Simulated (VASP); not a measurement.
Here is a VASP 6.6.1 calculation.

File INCAR:

```
  ALGO = Normal
  EDIFF = 1E-8
  ENCUT = 520
  GGA = CA
  ISIF = 2
  ISMEAR = -1
  LASPH = T
  LCHARG = F
  LEFG = T
  LREAL = F
  LWAVE = F
  NBANDS = 38
  NELM = 80
  PREC = Accurate
  SIGMA = 0.03
```

KPOINTS

```
k-points
0
Gamma
  12 12 7
```

Contents of POSCAR:

```
BiRh
1.0
    4.0940008647      0.0000000000      0.0000000000
   -2.0470004323      3.5455087519      0.0000000000
    0.0000000000      0.0000000000      5.6630000000
Bi Rh
2 2
Direct
    0.3333333333      0.6666666667      0.2500000000
    0.6666666667      0.3333333333      0.7500000000
    0.0000000000      0.0000000000      0.0000000000
    0.0000000000      0.0000000000      0.5000000000
```

Potentials or basis: VASP PAW LDA potentials, release 64 (Bi_d, Rh_pv).

The run is started by

```bash
$ cat potpaw_LDA.64/Bi_d/POTCAR potpaw_LDA.64/Rh_pv/POTCAR > POTCAR
$ mpirun -np 1 vasp_std > vasp.out
```

Task: What does it give for the pressure?

Result: -2.4 GPa.

Task: Estimate the band gap on the k mesh.

Result: Zero (bands 30 and 31 overlap by 2.57 eV).

Stress tensor (GPa, compression positive):
```
-1.94  0.00  0.00
 0.00 -1.94  0.00
 0.00  0.00 -3.19
```

Caveat: without QUAD_EFG the Cq values of the log hold for a quadrupole moment of 1 mb, not for the nuclei; spin-orbit coupling is left out, which moves the levels of the heavy elements.

Run time: the VASP run behind this (4 atoms in its input) needed 95 s on one MPI rank of Intel Xeon 6975P-C (Granite Rapids). The host was shared, so the time is rough.
